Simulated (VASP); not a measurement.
Runs of VASP 6.6.1 on KBr. The structure is that of space group Fm-3m (No. 225), or close to it. The cells are those of the table. 

```tsv
task	cell	cutoff (eV)	smearing	gap on the mesh (eV)	pressure (GPa)
single point	a = 4.508 Å, angles 60.0°, 2 atoms	500	gaussian 0.01 eV	4.32	0.1
relaxation of the atoms	atoms relaxed from a = 4.519 Å, angles 59.7°, 2 atoms	450	gaussian 0.01 eV	4.32	0.1
single point	a = 4.485 Å, angles 60.0°, 2 atoms	500	gaussian 0.01 eV	4.37	(a)
single point	a = 4.519 Å, angles 59.7°, 2 atoms	500	gaussian 0.01 eV	4.32	0.1
single point	a = 4.508 Å, angles 60.0°, 2 atoms	500	methfessel-paxton 0.025 eV	4.32	0.1
```

Alike in all rows: level LDA; potentials or basis VASP PAW LDA potentials, release 64 (K_sv, Br); no spin polarisation; k mesh 6 × 6 × 6.

Problem. Estimate the missing entries.

Solution. (a) 0.4.

A k mesh can miss the band edges, and the runs leave out spin-orbit coupling on Br.

Wall times with 2 atoms in the input: LDA relaxation, 9.4 s; LDA single point (4 runs), 20 to 73 s each. They ran on one MPI rank of Intel Xeon (Emerald Rapids) or Intel Xeon 8481C. The times give a sense of scale, and aren't a controlled comparison. The hosts were shared, so the times are rough.
